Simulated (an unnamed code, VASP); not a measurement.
Ta in VASP and in the unnamed code

Contents of INCAR:

```
SYSTEM = Ta
ALGO     = Normal         ! electronic algorithm
EDIFF    = 1E-8           ! SCF threshold, eV
ENCUT    = 520            ! plane-wave cutoff, eV
GGA      = PS             ! functional
ISIF     = 2              ! what is computed and relaxed
ISMEAR   = -1             ! smearing method
LASPH    = .TRUE.         ! aspherical terms in the spheres
LCHARG   = .FALSE.        ! write CHGCAR
LEFG     = .TRUE.       
LREAL    = .FALSE.        ! projectors in reciprocal space
LWAVE    = .FALSE.        ! write WAVECAR
NBANDS   = 12             ! bands
NELM     = 80             ! most SCF steps
PREC     = Accurate       ! precision mode
SIGMA    = 0.08           ! smearing width, eV
```

KPOINTS

```
k-points
0
G
  17 17 17
  0 0 0
```

Contents of POSCAR:

```
Ta
1.0
   -1.6182544000      1.6512800000      1.6512800000
    1.6512800000     -1.6182544000      1.6512800000
    1.6512800000      1.6512800000     -1.6182544000
Ta
1
Direct
    0.0000000000      0.0000000000      0.0000000000
```

Input for the unnamed code:

```yaml
crystal:
  lattice:
    - [-1.6182544, 1.65128, 1.65128]
    - [1.65128, -1.6182544, 1.65128]
    - [1.65128, 1.65128, -1.6182544]
  atoms:
    - { symbol: Ta, position: [0.0, 0.0, 0.0] }
kpoints:
  mp_grid: { grid: [17, 17, 17] }
scf:
  occupations: { method: fermi_dirac, width: 0.08 }
hamiltonian:
  xc: pbesol
  pseudopotentials: { kind: all_electron, datasets: crystal }
output:
  forces: true
  stress: true
  eigenvalues: true
  efg: { contact_densities: true }
```

Change from the starting cell: equal xy, yz and zx shear strains of +2 %, crystal datasets.

Alike in both runs: task electric field gradients; functional PBEsol; k mesh 17 × 17 × 17; occupations fermi-dirac, width 0.08 eV; no spin polarisation.

```csv
,VASP,unnamed code
version,VASP 6.6.1,unnamed code
potentials or method,"VASP PAW PBE potentials, release 64 (Ta_pv), cutoff 520 eV","all-electron PAW with datasets made for the crystal, scalar-relativistic"
```

The unnamed code gave:

- pressure (GPa): -3.7
- traceless stress, the component that is largest in VASP (GPa): -1.51
- size of Vzz on the site where it differs most (V/Å²): 16.7

Q: Which values does VASP return?

A: Pressure (GPa): -3.5; traceless stress, the component that is largest in VASP (GPa): -1.53; size of Vzz on the site where it differs most (V/Å²): 23.5.

VASP's potentials were made for PBE, not for PBEsol. The unnamed code ran all-electron here, and VASP with PAW potentials.

Neither program's run includes spin-orbit coupling.

Cost of the runs:

|  | VASP | unnamed code |
| --- | --- | --- |
| wall time | not given | 44 s |
| run on | 1 core | 1 thread |
| processor | Intel Xeon Platinum 8259CL (Skylake/Cascade Lake) | Arm Neoverse V1 |
| launch command | `mpirun -np 1 vasp_std > vasp.out` | `dft run input.yaml --threads 1 --pin off --max-ram 3072MiB --backend cpu --events-out ev --progress --plain --runs-dir out` |

Each time is that of a single run on a host shared with other jobs, which can slow it. A time includes anything else that the run computed. The unnamed code was a development build.
